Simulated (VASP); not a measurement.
# Ba2O (antifluorite type): single point with PBE

Ba2O (antifluorite type):

```
Ba O
1.0
     0.00000    3.46214    3.46214
     3.46214    0.00000    3.46214
     3.46214    3.46214    0.00000
Ba O
2 1
Direct
  0.25000 0.25000 0.25000
  0.75000 0.75000 0.75000
  0.00000 0.00000 0.00000
```

| Property | Result |
| --- | --- |
| Program | VASP 6.6.1 |
| Task | single point |
| Functional | PBE |
| Potentials or basis | VASP PAW PBE potentials, release 64 (Ba_sv, O) |
| Cutoff | 520 eV |
| k mesh | 14 × 14 × 14 |
| Occupations | fermi-dirac, width 0.0612256 eV |
| Spin | no spin polarisation |
| Dipole correction | no |
| Further INCAR settings | ALGO = Normal; EDIFF = 1e-06; NBANDS = 20 |

```json
{
  "Pressure": "0.0 GPa",
  "Band gap on the k mesh": "zero (bands 13 and 14 overlap by 0.51 eV)"
}
```

Levels at points of the mesh, in eV from the Fermi level:
```csv
k point,band 11,band 12,band 13,band 14,band 15,band 16
"(0.00, 0.00, 0.00)",-3.95,-3.95,-1.19,-0.44,-0.44,1.79
"(0.50, 0.00, 0.00)",-3.37,-3.15,0.06,1.80,1.80,2.93
"(0.50, 0.50, 0.00)",-3.01,-3.01,-1.15,0.44,1.14,1.78
```

It took 2.4 min on 1 thread of Oxide Virtual Turin-like Processor, on a shared host, peak memory 0.28 GiB.

Caveat: spin-orbit coupling is left out, which moves the levels of the heavy elements.
